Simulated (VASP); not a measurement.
# In3As (Pm-3m) in VASP: notebook, part 2 of 2

VASP 6.6.1.

### Step 3. Single point, PBE

This run uses another cell than the first one, of 26.32 Å³/atom.

INCAR reads:

```
PREC = Accurate ; ENCUT = 500
EDIFF = 1E-6 ; ISMEAR = -1
SIGMA = 0.02 ; LREAL = False
LASPH = True ; NELM = 120
ALGO = Normal ; ISIF = 2
LWAVE = False ; LCHARG = False
GGA = PE ; NBANDS = 30
GGA_COMPAT = False
```

KPOINTS reads:

```
Automatic mesh
0
Gamma
  3 3 3
```

POSCAR reads:

```
In3As
1.0
    4.7217565759      0.0000000000      0.0000000000
    0.0000000000      4.7217565759      0.0000000000
    0.0000000000      0.0000000000      4.7217565759
As In
1 3
Direct
    0.0000000000      0.0000000000      0.0000000000
    0.5000000000      0.0000000000      0.0000000000
    0.0000000000      0.0000000000      0.5000000000
    0.0000000000      0.5000000000      0.0000000000
```

Potentials or basis: VASP PAW PBE potentials, release 64 (As, In_d).

Run with:

```
> cat potpaw_PBE.64/As/POTCAR potpaw_PBE.64/In_d/POTCAR > POTCAR
> mpirun -np 1 vasp_std > vasp.out
```

OUTCAR:

```text
PREC = Accurate
   ENCUT = 500
   EDIFF = 1E-6
   ISMEAR = -1
   LREAL = False
   LASPH = True
   NELM = 120
   ISIF = 2
   GGA = PE

 ion  position               nearest neighbor table
   1  0.000  0.000  0.000-   2 2.36   3 2.36   4 2.36   3 2.36   4 2.36   2 2.36
   2  0.500  0.000  0.000-   1 2.36   1 2.36   4 3.34   3 3.34   4 3.34   3 3.34   3 3.34   4 3.34
                             3 3.34   4 3.34
   3  0.000  0.000  0.500-   1 2.36   1 2.36   4 3.34   2 3.34   2 3.34   4 3.34   4 3.34   4 3.34
                             2 3.34   2 3.34
   4  0.000  0.500  0.000-   1 2.36   1 2.36   3 3.34   3 3.34   2 3.34   2 3.34   3 3.34   3 3.34
                             2 3.34   2 3.34

  LATTYP: Found a simple cubic cell.
 ALAT       =     4.7217565759

  Lattice vectors:

 A1 = (   4.7217565759,   0.0000000000,   0.0000000000)
 A2 = (   0.0000000000,   4.7217565759,   0.0000000000)
 A3 = (   0.0000000000,   0.0000000000,   4.7217565759)

Analysis of symmetry for initial positions (statically):
=====================================================================
 Subroutine PRICEL returns:
 Original cell was already a primitive cell.

 Routine SETGRP: Setting up the symmetry group for a
 simple cubic supercell.

 Subroutine GETGRP returns: Found 48 space group operations
 (whereof 48 operations were pure point group operations)
 out of a pool of 48 trial point group operations.

The static configuration has the point symmetry O_h .

Analysis of symmetry for dynamics (positions and initial velocities):
=====================================================================
 Subroutine PRICEL returns:
 Original cell was already a primitive cell.

 Routine SETGRP: Setting up the symmetry group for a
 simple cubic supercell.

 Subroutine GETGRP returns: Found 48 space group operations
 (whereof 48 operations were pure point group operations)
[... 101 lines left out ...]
   EFERMI_NEDOS =   21; number of points for ismear=-14 and -15
   IALGO  =     38    algorithm
   IMIX   =      4    mixing-type and parameters
     AMIX     =   0.40;   BMIX     =  1.00
     AMIX_MAG =   1.60;   BMIX_MAG =  1.00
  volume/ion in A,a.u.               =      26.32       177.60
  Fermi-wavevector in a.u.,A,eV,Ry     =   1.224021  2.313064 20.384615  1.498227
  Thomas-Fermi vector in A             =   2.359111
   LORBIT       =      0    0 simple, 1 ext, 2 COOP (PROOUT), +10 PAW based schemes
   GGA     = PE    functional components
   LHFCALC =     F    Hartree Fock is set to
   AEXX    =    0.0000 exact exchange contribution
   IVDW    =     0    specifies the selected vdW correction
   LEPSILON=     F    determine dielectric tensor
   LRPA    =     F    only Hartree local field effects (RPA)
 non-spin polarized calculation
  energy-cutoff  :      500.00
  volume of cell :      105.27
 maximum number of plane-waves:      2721
 NGX is ok and might be reduce to    36

 number of electron      44.0000032 magnetization

 Free energy of the ion-electron system (eV)
  ---------------------------------------------------
  ext. energy  EPLUGINS =         0.00000000
  ---------------------------------------------------
  free energy    TOTEN  =        -5.49733347 eV

  energy without entropy =       -5.49645010  energy(sigma->0) =       -5.49689178

 E-fermi :   7.6871     XC(G=0):  -9.5821

 val. band max:        7.5755668750   @ k =   0.3333   0.3333   0.0000
 cond. band min:       7.7986022561   @ k =   0.3333   0.3333   0.0000
 fundamental gap:      0.2230353811
 Fermi energy:         7.6870764911

 k-point     1 :       0.0000    0.0000    0.0000
  band No.  band energies     occupation
      1     -10.9314      2.00000
      2      -8.9474      2.00000
      3      -8.9474      2.00000
      4      -8.9474      2.00000
      5      -8.7710      2.00000
      6      -8.7710      2.00000
[... 121 lines left out ...]
     29      13.2783      0.00000
     30      14.1079      0.00000

------------------------ aborting loop because EDIFF is reached ----------------------------------------

  FORCE on cell =-STRESS in cart. coord.  units (eV):
  Direction    XX          YY          ZZ          XY          YZ          ZX
  --------------------------------------------------------------------------------------
  -------------------------------------------------------------------------------------
  Total       19.8036935     19.8036935     19.8036935      0.0000000     -0.0000000      0.0000000
  in kB      301.4019086    301.4019086    301.4019086      0.0000000     -0.0000000      0.0000000
  external PRESSURE =     301.4019086 kB  Pullay stress =       0.0000000 kB

 VOLUME and BASIS-vectors are now :
 -----------------------------------------------------------------------------
  energy-cutoff  :      500.00
  volume of cell :      105.27
      direct lattice vectors                 reciprocal lattice vectors
     4.721756576  0.000000000  0.000000000     0.211785590  0.000000000  0.000000000
     0.000000000  4.721756576  0.000000000     0.000000000  0.211785590  0.000000000
     0.000000000  0.000000000  4.721756576     0.000000000  0.000000000  0.211785590

 POSITION                                       TOTAL-FORCE (eV/Angst)
 -----------------------------------------------------------------------------------
      0.00000      0.00000      0.00000         0.000000      0.000000      0.000000
      2.36088      0.00000      0.00000         0.000000      0.000000      0.000000
      0.00000      0.00000      2.36088         0.000000      0.000000      0.000000
      0.00000      2.36088      0.00000         0.000000      0.000000      0.000000
 -----------------------------------------------------------------------------------
    total drift:                                0.000000      0.000000     -0.000000

  FREE ENERGIE OF THE ION-ELECTRON SYSTEM (eV)
  ---------------------------------------------------
  free  energy   TOTEN  =        -5.4973334672 eV

  energy  without entropy=       -5.4964500963  energy(sigma->0) =       -5.49689178
```

OSZICAR:

```text
N       E                     dE             d eps       ncg     rms          rms(c)
DAV:   1     0.416369819655E+03    0.41637E+03   -0.21269E+04   240   0.186E+03
DAV:   2     0.369640626594E+02   -0.37941E+03   -0.37166E+03   240   0.453E+02
DAV:   3    -0.425871215203E+01   -0.41223E+02   -0.40455E+02   284   0.167E+02
DAV:   4    -0.610974187037E+01   -0.18510E+01   -0.18486E+01   298   0.378E+01
DAV:   5    -0.617637665443E+01   -0.66635E-01   -0.66632E-01   362   0.652E+00    0.103E+01
DAV:   6    -0.556571767656E+01    0.61066E+00   -0.11310E+00   300   0.124E+01    0.534E+00
DAV:   7    -0.550431964343E+01    0.61398E-01   -0.75924E-01   378   0.640E+00    0.832E-01
DAV:   8    -0.549782507505E+01    0.64946E-02   -0.11874E-01   334   0.313E+00    0.837E-01
DAV:   9    -0.549774195972E+01    0.83115E-04   -0.97609E-03   304   0.450E-01    0.382E-01
DAV:  10    -0.549738852404E+01    0.35344E-03   -0.37177E-03   322   0.634E-01    0.307E-01
DAV:  11    -0.549731824374E+01    0.70280E-04   -0.65404E-04   310   0.209E-01    0.273E-01
DAV:  12    -0.549733293444E+01   -0.14691E-04   -0.58468E-05   332   0.548E-02    0.274E-02
DAV:  13    -0.549733346719E+01   -0.53276E-06   -0.56607E-06   306   0.143E-02
   1 F= -.54973335E+01 E0= -.54968918E+01  d E =-.883371E-03
```

It took 22 s on 1 thread of Intel Xeon 8481C, shared host; peak memory 0.2 GiB.

What came out:

| Item | Value |
| --- | --- |
| Free energy | -5.4973 eV |
| Pressure | 30.1 GPa |
| Band gap on the k mesh | 0.22 eV |

Caveat: the k points lie up to 0.44 Å⁻¹ apart; spin-orbit coupling is left out, which moves the levels of the heavy elements; an odd mesh through Γ misses points on the zone boundary, where band edges can lie.

### Step 4. Single point, PBE

This run uses another cell than the first one, of 28.64 Å³/atom.

INCAR reads:

```
ALGO = Normal
EDIFF = 1E-6
ENCUT = 500
GGA = PE
GGA_COMPAT = F
ISIF = 2
ISMEAR = -1
LASPH = T
LCHARG = F
LREAL = F
LWAVE = F
NBANDS = 30
NELM = 120
PREC = Accurate
SIGMA = 0.02
```

KPOINTS reads:

```
k-points
0
Gamma
  3 3 3
```

POSCAR reads:

```
In3As
1.0
    4.8565150714      0.0000000000      0.0000000000
    0.0000000000      4.8565150714      0.0000000000
    0.0000000000      0.0000000000      4.8565150714
As In
1 3
Direct
    0.0000000000      0.0000000000      0.0000000000
    0.5000000000      0.0000000000      0.0000000000
    0.0000000000      0.0000000000      0.5000000000
    0.0000000000      0.5000000000      0.0000000000
```

Run with:

```
> cat potpaw_PBE.64/As/POTCAR potpaw_PBE.64/In_d/POTCAR > POTCAR
> mpirun -np 1 vasp_std > vasp.out
```

Wall time 24 s (1 thread of Intel Xeon 8481C, shared host); peak memory 0.2 GiB.

The run converged. Its results:

* Free energy: -6.9349 eV
* Pressure: 20.1 GPa
* Band gap on the k mesh: 0.16 eV

Levels at points of the mesh, in eV from the valence-band top:
```tsv
k point	band 18	band 19	band 20	band 21	band 22	band 23	band 24	band 25	band 26	band 27
(0.00, 0.00, 0.00)	-6.44	-6.44	-4.28	-3.98	-3.98	2.02	2.02	2.02	2.94	2.94
```

Caveat: the k points lie up to 0.43 Å⁻¹ apart; spin-orbit coupling is left out, which moves the levels of the heavy elements; an odd mesh through Γ misses points on the zone boundary, where band edges can lie.

### Step 5. The runs side by side

| task | cell | k mesh | gap on the mesh (eV) | pressure (GPa) |
| --- | --- | --- | --- | --- |
| relaxation of cell and atoms | relaxed from a = 4.670 Å, 4 atoms, atomic positions A | 4 × 4 × 4 | none | -0.1 |
| single point | a = 4.722 Å, 4 atoms, atomic positions B | 3 × 3 × 3 | 0.22 | 30.1 |
| single point | a = 4.857 Å, 4 atoms, atomic positions B | 3 × 3 × 3 | 0.16 | 20.1 |

Alike in all rows: level PBE; potentials or basis VASP PAW PBE potentials, release 64 (As, In_d); no spin polarisation; cutoff (eV) 500; smearing fermi-dirac 0.02 eV.

Caveats: some runs use coarse meshes; spin-orbit coupling is left out, which moves the levels of the heavy elements; an odd mesh through Γ misses points on the zone boundary, where band edges can lie (at least some runs); the relaxation stopped at its first step, so nothing moved (at least some runs).

Absolute energies hang on the potentials; compare differences alone.

The gap in the log of VASP goes by the Fermi energy; the results here count the filled bands.